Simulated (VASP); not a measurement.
# Si3N4 (I-43d) in VASP: notebook, part 2 of 2

VASP 6.6.1. Earlier steps stand in the parts before.

## Step 3: Single point, r2SCAN (8.69 Å³/atom)

This run uses another cell than the first one, of 8.69 Å³/atom.

Contents of POSCAR:

```
Si3N4
1.0
   -3.1215146163      3.1215146163      3.1215146163
    3.1215146163     -3.1215146163      3.1215146163
    3.1215146163      3.1215146163     -3.1215146163
Si N
6 8
Direct
    0.2500000000      0.1250000000      0.8750000000
    0.8750000000      0.2500000000      0.1250000000
    0.7500000000      0.3750000000      0.6250000000
    0.6250000000      0.7500000000      0.3750000000
    0.1250000000      0.8750000000      0.2500000000
    0.3750000000      0.6250000000      0.7500000000
    0.5533757891      0.5533757891      0.5533757891
    0.4466242109      0.5000000000      0.0000000000
    0.5000000000      0.0000000000      0.9466242109
    0.0000000000      0.4466242109      0.5000000000
    0.9466242109      0.5000000000      0.0000000000
    0.0533757891      0.0533757891      0.0533757891
    0.0000000000      0.9466242109      0.5000000000
    0.5000000000      0.0000000000      0.4466242109
```

Contents of INCAR.step1:

```
PREC     = Accurate       # precision mode
ENCUT    = 520            # plane-wave cutoff, eV
ISMEAR   = 0              # smearing method
SIGMA    = 0.02           # smearing width, eV
LREAL    = False          # projectors in reciprocal space
LASPH    = True           # aspherical terms in the spheres
NELM     = 100            # most SCF steps
NBANDS   = 45             # bands
GGA      = PE             # functional
ALGO     = Normal         # electronic algorithm
EDIFF    = 1E-4           # SCF threshold, eV
LWAVE    = True           # write WAVECAR
LCHARG   = False          # write CHGCAR
```

Contents of INCAR.step2:

```
PREC     = Accurate       # precision mode
ENCUT    = 520            # plane-wave cutoff, eV
EDIFF    = 1E-7           # SCF threshold, eV
ISMEAR   = 0              # smearing method
SIGMA    = 0.02           # smearing width, eV
LREAL    = False          # projectors in reciprocal space
LASPH    = True           # aspherical terms in the spheres
NELM     = 100            # most SCF steps
ALGO     = Normal         # electronic algorithm
ISIF     = 2              # what is computed and relaxed
LWAVE    = False          # write WAVECAR
LCHARG   = False          # write CHGCAR
METAGGA  = R2SCAN         # meta-GGA
LMIXTAU  = True         
NBANDS   = 45             # bands
ISTART   = 1
```

Contents of KPOINTS:

```
regular mesh
0
Gamma
  6 6 6
```

Potentials or basis: VASP PAW PBE potentials, release 64 (Si, N).

On the command line:

```
> cat potpaw_PBE.64/Si/POTCAR potpaw_PBE.64/N/POTCAR > POTCAR
> cp INCAR.step1 INCAR
> mpirun -np 1 vasp_std > vasp.out
> cp INCAR.step2 INCAR
> mpirun -np 1 vasp_std > vasp.out
```

OUTCAR:

```text
PREC = Accurate
   ENCUT = 520
   EDIFF = 1E-7
   ISMEAR = 0
   LREAL = False
   LASPH = True
   NELM = 100
   ISIF = 2
   METAGGA = R2SCAN
   ISTART = 1

 ion  position               nearest neighbor table
   1  0.250  0.125  0.875-   8 1.69   9 1.69  12 1.69  13 1.69   6 2.92   2 2.92   4 2.92   2 2.92
                             5 2.92   4 2.92   6 2.92   5 2.92
   2  0.875  0.250  0.125-   9 1.69  10 1.69  11 1.69  12 1.69   6 2.92   1 2.92   3 2.92   5 2.92
                             3 2.92   1 2.92   6 2.92   5 2.92
   3  0.750  0.375  0.625-   7 1.69  10 1.69  11 1.69  14 1.69   5 2.92   2 2.92   4 2.92   6 2.92
                             2 2.92   4 2.92   5 2.92   6 2.92
   4  0.625  0.750  0.375-   7 1.69   8 1.69  13 1.69  14 1.69   6 2.92   1 2.92   3 2.92   3 2.92
                             5 2.92   1 2.92   6 2.92   5 2.92
   5  0.125  0.875  0.250-  11 1.69  12 1.69  13 1.69  14 1.69   1 2.92   2 2.92   3 2.92   3 2.92
                             4 2.92   2 2.92   1 2.92   4 2.92
   6  0.375  0.625  0.750-   7 1.69   8 1.69   9 1.69  10 1.69   3 2.92   4 2.92   2 2.92   1 2.92
                             2 2.92   4 2.92   3 2.92   1 2.92
[... 972 lines left out ...]
  Direction    XX          YY          ZZ          XY          YZ          ZX
  --------------------------------------------------------------------------------------
  -------------------------------------------------------------------------------------
  Total       23.0061328     23.0061328     23.0061328     -0.0000000      0.0000000     -0.0000000
  in kB      302.9689306    302.9689306    302.9689306     -0.0000000      0.0000000     -0.0000000
  external PRESSURE =     302.9689306 kB  Pullay stress =       0.0000000 kB

 VOLUME and BASIS-vectors are now :
 -----------------------------------------------------------------------------
  energy-cutoff  :      520.00
  volume of cell :      121.66
      direct lattice vectors                 reciprocal lattice vectors
    -3.121514616  3.121514616  3.121514616     0.000000000  0.160178651  0.160178651
     3.121514616 -3.121514616  3.121514616     0.160178651  0.000000000  0.160178651
     3.121514616  3.121514616 -3.121514616     0.160178651  0.160178651  0.000000000

 POSITION                                       TOTAL-FORCE (eV/Angst)
 -----------------------------------------------------------------------------------
      2.34114      3.12151     -1.56076        -0.000000     -0.000000      0.000000
     -1.56076      2.34114      3.12151        -0.000000     -0.000000      0.000000
      0.78038      3.12151      1.56076        -0.000000     -0.000000      0.000000
      1.56076      0.78038      3.12151        -0.000000     -0.000000      0.000000
      3.12151     -1.56076      2.34114        -0.000000     -0.000000      0.000000
      3.12151      1.56076      0.78038        -0.000000     -0.000000      0.000000
      1.72737      1.72737      1.72737         0.003114      0.003114      0.003114
      0.16661     -0.16661      2.95490         0.003114     -0.003114     -0.003114
      1.39414      4.51566     -1.39414        -0.003114     -0.003114      0.003114
      2.95490      0.16661     -0.16661        -0.003114      0.003114     -0.003114
     -1.39414      1.39414      4.51566         0.003114     -0.003114     -0.003114
      0.16661      0.16661      0.16661         0.003114      0.003114      0.003114
      4.51566     -1.39414      1.39414        -0.003114      0.003114     -0.003114
     -0.16661      2.95490      0.16661        -0.003114     -0.003114      0.003114
 -----------------------------------------------------------------------------------
    total drift:                               -0.000002     -0.000002     -0.000003

  FREE ENERGIE OF THE ION-ELECTRON SYSTEM (eV)
  ---------------------------------------------------
  free  energy   TOTEN  =      -141.6864149432 eV

  energy  without entropy=     -141.6864149432  energy(sigma->0) =     -141.68641494
```

OUTCAR.step1:

```text
PREC = Accurate
   ENCUT = 520
   ISMEAR = 0
   LREAL = False
   LASPH = True
[... 1017 lines left out ...]
     -1.39414      1.39414      4.51566        -0.052858      0.052858      0.052858
      0.16661      0.16661      0.16661        -0.052858     -0.052858     -0.052858
      4.51566     -1.39414      1.39414         0.052858     -0.052858      0.052858
     -0.16661      2.95490      0.16661         0.052858      0.052858     -0.052858
 -----------------------------------------------------------------------------------
    total drift:                                0.000000      0.000000     -0.000000

  FREE ENERGIE OF THE ION-ELECTRON SYSTEM (eV)
  ---------------------------------------------------
  free  energy   TOTEN  =      -111.6149997857 eV

  energy  without entropy=     -111.6149997857  energy(sigma->0) =     -111.61499979
```

Run time: 2.6 min. Hardware: 1 thread of Intel Xeon 6975P-C (Granite Rapids), shared host; peak memory 0.28 GiB.

Results:

- Free energy: -141.6864 eV
- Pressure: 30.3 GPa
- Largest force: 0.005 eV/Å
- Band gap on the k mesh: 4.91 eV (least direct gap 5.17 eV)

Forces in eV/Å, atoms in the order of the input:
```
Si   0.000  0.000  0.000
Si   0.000  0.000  0.000
Si   0.000  0.000  0.000
Si   0.000  0.000  0.000
Si   0.000  0.000  0.000
Si   0.000  0.000  0.000
N    0.003  0.003  0.003
N    0.003 -0.003 -0.003
N   -0.003 -0.003  0.003
N   -0.003  0.003 -0.003
N    0.003 -0.003 -0.003
N    0.003  0.003  0.003
N   -0.003  0.003 -0.003
N   -0.003 -0.003  0.003
```

Levels at points of the mesh, in eV from the valence-band top:
```tsv
k point	band 28	band 29	band 30	band 31	band 32	band 33	band 34	band 35	band 36	band 37
(0.00, 0.00, 0.00)	-2.15	-0.14	-0.14	-0.14	-0.03	5.20	5.20	6.06	6.06	6.06
(0.50, 0.00, 0.00)	-2.21	-1.43	-1.43	-0.01	-0.01	6.06	6.06	7.50	7.50	7.86
(0.50, 0.50, 0.50)	-2.25	-2.25	-2.25	-1.35	-1.35	6.58	6.58	6.58	6.58	6.58
```

Caveat: the cell stands under pressure; the PAW data sets were made with another functional, which shifts forces and pressure a little. A k mesh can miss the band edges.

## Step 4: Single point, r2SCAN (8.98 Å³/atom)

This run uses another cell than the first one, of 8.98 Å³/atom.

Contents of POSCAR:

```
Si3N4
1.0
   -3.1554467814      3.1554467814      3.1554467814
    3.1554467814     -3.1554467814      3.1554467814
    3.1554467814      3.1554467814     -3.1554467814
Si N
6 8
Direct
    0.2500000000      0.1250000000      0.8750000000
    0.8750000000      0.2500000000      0.1250000000
    0.7500000000      0.3750000000      0.6250000000
    0.6250000000      0.7500000000      0.3750000000
    0.1250000000      0.8750000000      0.2500000000
    0.3750000000      0.6250000000      0.7500000000
    0.5571340798      0.5571340798      0.5571340798
    0.4428659202      0.5000000000      0.0000000000
    0.5000000000      0.0000000000      0.9428659202
    0.0000000000      0.4428659202      0.5000000000
    0.9428659202      0.5000000000      0.0000000000
    0.0571340798      0.0571340798      0.0571340798
    0.0000000000      0.9428659202      0.5000000000
    0.5000000000      0.0000000000      0.4428659202
```

Contents of INCAR.step1:

```
SYSTEM = Si3N4
PREC     = Accurate       ! precision mode
ENCUT    = 520            ! plane-wave cutoff, eV
ISMEAR   = 0              ! smearing method
SIGMA    = 0.02           ! smearing width, eV
LREAL    = .FALSE.        ! projectors in reciprocal space
LASPH    = .TRUE.         ! aspherical terms in the spheres
NELM     = 80             ! most SCF steps
NBANDS   = 45             ! bands
GGA      = PE             ! functional
ALGO     = Normal         ! electronic algorithm
EDIFF    = 1E-4           ! SCF threshold, eV
LWAVE    = .TRUE.         ! write WAVECAR
LCHARG   = .FALSE.        ! write CHGCAR
```

Contents of INCAR.step2:

```
SYSTEM = Si3N4
PREC     = Accurate       ! precision mode
ENCUT    = 520            ! plane-wave cutoff, eV
EDIFF    = 1E-6           ! SCF threshold, eV
ISMEAR   = 0              ! smearing method
SIGMA    = 0.02           ! smearing width, eV
LREAL    = .FALSE.        ! projectors in reciprocal space
LASPH    = .TRUE.         ! aspherical terms in the spheres
NELM     = 80             ! most SCF steps
ALGO     = Normal         ! electronic algorithm
ISIF     = 2              ! what is computed and relaxed
LWAVE    = .FALSE.        ! write WAVECAR
LCHARG   = .TRUE.         ! write CHGCAR
METAGGA  = R2SCAN         ! meta-GGA
LMIXTAU  = .TRUE.       
LELF     = .TRUE.         ! ELF
LVHAR    = .TRUE.       
NBANDS   = 45             ! bands
ISTART   = 1
```

Contents of KPOINTS:

```
Automatic mesh
0
G
  6 6 6
  0 0 0
```

On the command line:

```
> cat potpaw_PBE.64/Si/POTCAR potpaw_PBE.64/N/POTCAR > POTCAR
> cp INCAR.step1 INCAR
> mpirun -np 1 vasp_std > vasp.out
> cp INCAR.step2 INCAR
> mpirun -np 1 vasp_std > vasp.out
```

Run time: 3.1 min. Hardware: 1 thread of Intel Xeon 6975P-C (Granite Rapids), shared host; peak memory 0.3 GiB.

The run converged. Its results:

```yaml
Free_energy: -142.3069 eV
Pressure: 18.8 GPa
Largest_force: 0.004 eV/Å
Band_gap_on_the_k_mesh: 4.88 eV (least direct gap 5.11 eV)
```

Forces on the atoms (eV/Å):
```
Si   0.000  0.000  0.000
Si   0.000  0.000  0.000
Si   0.000  0.000  0.000
Si   0.000  0.000  0.000
Si   0.000  0.000  0.000
Si   0.000  0.000  0.000
N    0.002  0.002  0.002
N    0.002 -0.002 -0.002
N   -0.002 -0.002  0.002
N   -0.002  0.002 -0.002
N    0.002 -0.002 -0.002
N    0.002  0.002  0.002
N   -0.002  0.002 -0.002
N   -0.002 -0.002  0.002
```

Levels at points of the mesh, in eV from the valence-band top:
```csv
k point,band 28,band 29,band 30,band 31,band 32,band 33,band 34,band 35,band 36,band 37
"(0.00, 0.00, 0.00)",-2.10,-0.15,-0.15,-0.15,-0.05,5.25,5.25,5.83,5.83,5.83
"(0.50, 0.00, 0.00)",-2.16,-1.39,-1.39,-0.01,-0.01,5.90,5.90,7.26,7.26,7.59
"(0.50, 0.50, 0.50)",-2.15,-2.15,-2.15,-1.32,-1.32,6.40,6.40,6.40,6.40,6.40
```

Caveat: the cell stands under pressure; the PAW data sets were made with another functional, which shifts forces and pressure a little.

## Step 5: Single point, r2SCAN (9.26 Å³/atom)

This run uses another cell than the first one, of 9.26 Å³/atom.

Contents of POSCAR:

```
Si3N4
1.0
   -3.1886644518      3.1886644518      3.1886644518
    3.1886644518     -3.1886644518      3.1886644518
    3.1886644518      3.1886644518     -3.1886644518
Si N
6 8
Direct
    0.2500000000      0.1250000000      0.8750000000
    0.8750000000      0.2500000000      0.1250000000
    0.7500000000      0.3750000000      0.6250000000
    0.6250000000      0.7500000000      0.3750000000
    0.1250000000      0.8750000000      0.2500000000
    0.3750000000      0.6250000000      0.7500000000
    0.5601030504      0.5601030504      0.5601030504
    0.4398969496      0.5000000000      0.0000000000
    0.5000000000      0.0000000000      0.9398969496
    0.0000000000      0.4398969496      0.5000000000
    0.9398969496      0.5000000000      0.0000000000
    0.0601030504      0.0601030504      0.0601030504
    0.0000000000      0.9398969496      0.5000000000
    0.5000000000      0.0000000000      0.4398969496
```

Contents of INCAR.step1:

```
SYSTEM = Si3N4
  PREC = Accurate
  ENCUT = 520
  ISMEAR = 0
  SIGMA = 0.02
  LREAL = .False.
  LASPH = .True.
  NELM = 100
  NBANDS = 45
  GGA = PE
  ALGO = Normal
  EDIFF = 1E-4
  LWAVE = .True.
  LCHARG = .False.
```

Contents of INCAR.step2:

```
SYSTEM = Si3N4
  PREC = Accurate
  ENCUT = 520
  EDIFF = 1E-6
  ISMEAR = 0
  SIGMA = 0.02
  LREAL = .False.
  LASPH = .True.
  NELM = 100
  ALGO = Normal
  ISIF = 2
  LWAVE = .False.
  LCHARG = .False.
  METAGGA = R2SCAN
  LMIXTAU = .True.
  NBANDS = 45
  ISTART = 1
```

Contents of KPOINTS:

```
Automatic mesh
0
Gamma
  6 6 6
  0 0 0
```

On the command line:

```
> cat potpaw_PBE.64/Si/POTCAR potpaw_PBE.64/N/POTCAR > POTCAR
> cp INCAR.step1 INCAR
> mpirun -np 1 vasp_std > vasp.out
> cp INCAR.step2 INCAR
> mpirun -np 1 vasp_std > vasp.out
```

Wall time 3.2 min (1 thread of Intel Xeon 6975P-C (Granite Rapids), shared host); peak memory 0.3 GiB.

Results (log left out):

| Property | Result |
| --- | --- |
| Free energy | -142.6568 eV |
| Pressure | 8.7 GPa |
| Band gap on the k mesh | 4.85 eV (least direct gap 5.03 eV) |

Forces in eV/Å, atoms in the order of the input:
```
Si   0.000  0.000  0.000
Si   0.000  0.000  0.000
Si   0.000  0.000  0.000
Si   0.000  0.000  0.000
Si   0.000  0.000  0.000
Si   0.000  0.000  0.000
N    0.001  0.001  0.001
N    0.001 -0.001 -0.001
N   -0.001 -0.001  0.001
N   -0.001  0.001 -0.001
N    0.001 -0.001 -0.001
N    0.001  0.001  0.001
N   -0.001  0.001 -0.001
N   -0.001 -0.001  0.001
```

Levels at points of the mesh, in eV from the valence-band top:
| k point | band 30 | band 31 | band 32 | band 33 | band 34 | band 35 |
| --- | --- | --- | --- | --- | --- | --- |
| (0.00, 0.00, 0.00) | -0.16 | -0.16 | -0.07 | 5.27 | 5.27 | 5.61 |
| (0.50, 0.00, 0.00) | -1.35 | -0.01 | -0.01 | 5.77 | 5.77 | 7.01 |
| (0.50, 0.50, 0.50) | -2.06 | -1.28 | -1.28 | 6.25 | 6.25 | 6.25 |

Caveat: the cell stands under pressure; the PAW data sets were made with another functional, which shifts forces and pressure a little.

## Step 6: Overview

| cell | gap on the mesh (eV) | pressure (GPa) | largest force (eV/Å) |
| --- | --- | --- | --- |
| a = 5.347 Å, angles 109.5°, 14 atoms, atomic positions A | 4.89 | 43.2 | 0.01 |
| a = 5.407 Å, angles 109.5°, 14 atoms, atomic positions B | 4.91 | 30.3 | 0.01 |
| a = 5.465 Å, angles 109.5°, 14 atoms, atomic positions C | 4.88 | 18.8 | - |
| a = 5.523 Å, angles 109.5°, 14 atoms, atomic positions D | 4.85 | 8.7 | - |

Alike in all rows: task single point; level r2SCAN; potentials or basis VASP PAW PBE potentials, release 64 (Si, N); no spin polarisation; k mesh 6 × 6 × 6; cutoff (eV) 520; smearing gaussian 0.02 eV.

Caveats: the cell stands under pressure; the PAW data sets were made with another functional, which shifts forces and pressure a little.

Total energies depend on the potentials used, so only differences within one code and one set of settings carry meaning.
